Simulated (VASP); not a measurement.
# MgSe (P6_3mc) in VASP: further runs, part 2 of 2

VASP 6.6.1. Earlier steps stand in the parts before.

## Step 4: Single point, PBEsol (z stretched by +0.5 %, x and y held)

INCAR

```
SYSTEM = MgSe
PREC = Accurate ; ENCUT = 600
EDIFF = 1E-6 ; ISMEAR = 0
SIGMA = 0.01 ; LREAL = .FALSE.
LASPH = .TRUE. ; NELM = 120
ALGO = Normal ; ISIF = 2
LWAVE = .FALSE. ; LCHARG = .FALSE.
GGA = PS ; NBANDS = 16
GGA_COMPAT = .FALSE.
```

KPOINTS

```
regular mesh
0
G
  6 6 4
  0 0 0
```

POSCAR

```
MgSe
1.0
    4.2194985560      0.0000000000      0.0000000000
   -2.1097492780      3.6541929407      0.0000000000
    0.0000000000      0.0000000000      6.8186262895
Mg Se
2 2
Direct
    0.6666666667      0.3333333333      0.4981903261
    0.3333333333      0.6666666667      0.9981903261
    0.6666666667      0.3333333333      0.8768096739
    0.3333333333      0.6666666667      0.3768096739
```

Potentials or basis: VASP PAW PBE potentials, release 64 (Mg, Se).

Started as:

```console
> cat potpaw_PBE.64/Mg/POTCAR potpaw_PBE.64/Se/POTCAR > POTCAR
> mpirun -np 1 vasp_std > vasp.out
```

OUTCAR:

```text
SYSTEM = MgSe
   PREC = Accurate
   ENCUT = 600
   EDIFF = 1E-6
   ISMEAR = 0
   LREAL = .FALSE.
   LASPH = .TRUE.
   NELM = 120
   ISIF = 2
   GGA = PS

 ion  position               nearest neighbor table
   1  0.667  0.333  0.498-   4 2.57   4 2.57   4 2.57   3 2.58
   2  0.333  0.667  0.998-   3 2.57   3 2.57   3 2.57   4 2.58
   3  0.667  0.333  0.877-   2 2.57   2 2.57   2 2.57   1 2.58
   4  0.333  0.667  0.377-   1 2.57   1 2.57   1 2.57   2 2.58

  LATTYP: Found a hexagonal cell.
 ALAT       =     4.2194985560
 C/A-ratio  =     1.6159802401
[... 593 lines left out ...]
  Direction    XX          YY          ZZ          XY          YZ          ZX
  --------------------------------------------------------------------------------------
  -------------------------------------------------------------------------------------
  Total       -0.1009070     -0.1009070     -0.2276627      0.0000000      0.0000000      0.0000000
  in kB       -1.5377391     -1.5377391     -3.4693908      0.0000000      0.0000000      0.0000000
  external PRESSURE =      -2.1816230 kB  Pullay stress =       0.0000000 kB

 VOLUME and BASIS-vectors are now :
 -----------------------------------------------------------------------------
  energy-cutoff  :      600.00
  volume of cell :      105.14
      direct lattice vectors                 reciprocal lattice vectors
     4.219498556  0.000000000  0.000000000     0.236994986  0.136829119  0.000000000
    -2.109749278  3.654192941  0.000000000     0.000000000  0.273658238  0.000000000
     0.000000000  0.000000000  6.818626290     0.000000000  0.000000000  0.146657106

 POSITION                                       TOTAL-FORCE (eV/Angst)
 -----------------------------------------------------------------------------------
      2.10975      1.21806      3.39697        -0.000000     -0.000000      0.000375
     -0.00000      2.43613      6.80629        -0.000000     -0.000000      0.000375
      2.10975      1.21806      5.97864         0.000000     -0.000000     -0.000375
     -0.00000      2.43613      2.56932         0.000000      0.000000     -0.000375
 -----------------------------------------------------------------------------------
    total drift:                               -0.000000     -0.000000     -0.000295

  FREE ENERGIE OF THE ION-ELECTRON SYSTEM (eV)
  ---------------------------------------------------
  free  energy   TOTEN  =       -16.0336544650 eV

  energy  without entropy=      -16.0336544650  energy(sigma->0) =      -16.03365446
```

OSZICAR:

```text
N       E                     dE             d eps       ncg     rms          rms(c)
DAV:   1     0.681604805473E+02    0.68160E+02   -0.62152E+03   672   0.893E+02
DAV:   2    -0.101281148939E+02   -0.78289E+02   -0.69611E+02   936   0.130E+02
DAV:   3    -0.166773923101E+02   -0.65493E+01   -0.65198E+01   944   0.428E+01
DAV:   4    -0.167485946936E+02   -0.71202E-01   -0.71197E-01   728   0.534E+00
DAV:   5    -0.167492440659E+02   -0.64937E-03   -0.64937E-03   920   0.532E-01    0.413E+00
DAV:   6    -0.161122267618E+02    0.63702E+00   -0.77882E-01   728   0.386E+00    0.248E+00
DAV:   7    -0.160304040800E+02    0.81823E-01   -0.32384E-01   840   0.248E+00    0.129E+00
DAV:   8    -0.160340051578E+02   -0.36011E-02   -0.14921E-02   720   0.684E-01    0.401E-01
DAV:   9    -0.160335198946E+02    0.48526E-03   -0.54828E-04   840   0.137E-01    0.201E-01
DAV:  10    -0.160336643235E+02   -0.14443E-03   -0.92706E-04   736   0.130E-01    0.416E-02
DAV:  11    -0.160336520318E+02    0.12292E-04   -0.73765E-05   832   0.409E-02    0.232E-02
DAV:  12    -0.160336544430E+02   -0.24112E-05   -0.76708E-06   800   0.136E-02    0.520E-03
DAV:  13    -0.160336544650E+02   -0.21993E-07   -0.24954E-07   632   0.257E-03
   1 F= -.16033654E+02 E0= -.16033654E+02  d E =-.717254E-43
```

stdout:

```text
POSCAR found type information on POSCAR MgSe
 POSCAR found :  2 types and       4 ions
 scaLAPACK will be used
 -----------------------------------------------------------------------------
|                                                                             |
|                                                                             |
|     You enforced a specific xc type in the INCAR file but a different       |
|     I HOPE YOU KNOW WHAT YOU ARE DOING!                                     |
|                                                                             |
 -----------------------------------------------------------------------------

 LDA part: xc-table for (Slater+PW92), standard interpolation
 POSCAR, INCAR and KPOINTS ok, starting setup
 FFT: planning ... GRIDC
 FFT: planning ... GRID_SOFT
 FFT: planning ... GRID
 WAVECAR not read
 entering main loop
```

Wall time 19 s (1 thread of Intel Xeon 6975P-C (Granite Rapids), shared host); peak memory 0.25 GiB.

What came out:

```
Free energy            : -16.0337 eV
Pressure               : -0.2 GPa
Band gap on the k mesh : 2.52 eV
```

Levels at points of the mesh, in eV from the valence-band top:
| k point | band 5 | band 6 | band 7 | band 8 | band 9 | band 10 | band 11 | band 12 |
| --- | --- | --- | --- | --- | --- | --- | --- | --- |
| (0.00, 0.00, 0.00) | -0.50 | -0.06 | -0.06 | 0.00 | 2.52 | 3.83 | 6.73 | 6.73 |
| (0.50, 0.00, 0.00) | -1.95 | -1.22 | -0.97 | -0.44 | 4.07 | 4.56 | 5.05 | 6.79 |
| (0.00, 0.00, 0.50) | -0.29 | -0.29 | -0.29 | -0.29 | 4.07 | 4.07 | 6.87 | 6.87 |
| (0.50, 0.00, 0.50) | -0.87 | -0.87 | -0.85 | -0.85 | 3.93 | 3.93 | 5.50 | 5.50 |

Caveat: the cell differs from its parent crystal (z stretched by +0.5 %, x and y held); the PAW data sets were made with another functional, which shifts forces and pressure a little.

## Step 5: Single point, PBEsol

This run uses another cell than the first one, of 26.55 Å³/atom.

INCAR

```
PREC = Accurate ; ENCUT = 600
EDIFF = 1E-6 ; ISMEAR = 0
SIGMA = 0.01 ; LREAL = F
LASPH = T ; NELM = 120
ALGO = Normal ; ISIF = 2
LWAVE = F ; LCHARG = F
GGA = PS ; NBANDS = 16
GGA_COMPAT = F
```

KPOINTS

```
regular mesh
0
Gamma
  6 6 4
```

POSCAR

```
MgSe
1.0
    4.2405960488      0.0000000000      0.0000000000
   -2.1202980244      3.6724639054      0.0000000000
    0.0000000000      0.0000000000      6.8186262895
Mg Se
2 2
Direct
    0.6666666667      0.3333333333      0.4976557326
    0.3333333333      0.6666666667      0.9976557326
    0.6666666667      0.3333333333      0.8773442674
    0.3333333333      0.6666666667      0.3773442674
```

Started as:

```console
> cat potpaw_PBE.64/Mg/POTCAR potpaw_PBE.64/Se/POTCAR > POTCAR
> mpirun -np 1 vasp_std > vasp.out
```

Wall time 19 s (1 thread of Intel Xeon 6975P-C (Granite Rapids), shared host); peak memory 0.25 GiB.

Results (log left out):

```
Free energy            : -16.0308 eV
Pressure               : -0.7 GPa
Band gap on the k mesh : 2.46 eV
```

Levels at points of the mesh, in eV from the valence-band top:
```
           k point  band 5  band 6  band 7  band 8  band 9  band 10  band 11  band 12
(0.00, 0.00, 0.00)   -0.54   -0.09   -0.09    0.00    2.46     3.76     6.67     6.67
(0.50, 0.00, 0.00)   -1.94   -1.24   -0.97   -0.46    4.03     4.53     5.03     6.75
(0.00, 0.00, 0.50)   -0.32   -0.32   -0.32   -0.32    4.00     4.00     6.83     6.83
(0.50, 0.00, 0.50)   -0.89   -0.89   -0.85   -0.85    3.91     3.91     5.47     5.47
```

Caveat: the PAW data sets were made with another functional, which shifts forces and pressure a little.

## Step 6: Overview

| cell | gap on the mesh (eV) | pressure (GPa) |
| --- | --- | --- |
| a = 4.219, b = 4.219, c = 6.751 Å, angles 90.0, 90.0, 120.0°, 4 atoms, atomic positions A | 2.52 | 0.2 |
| a = 4.241, b = 4.241, c = 6.819 Å, angles 90.0, 90.0, 120.0°, 4 atoms, atomic positions B | 2.46 | -0.7 |
| a = 4.219, b = 4.219, c = 6.819 Å, angles 90.0, 90.0, 120.0°, 4 atoms, atomic positions C | 2.52 | -0.2 |

Alike in all rows: task single point; level PBEsol; potentials or basis VASP PAW PBE potentials, release 64 (Mg, Se); no spin polarisation; k mesh 6 × 6 × 4; cutoff (eV) 600; smearing gaussian 0.01 eV.

Caveats: the PAW data sets were made with another functional, which shifts forces and pressure a little.

Total energies depend on the potentials used, so only differences within one code and one set of settings carry meaning.
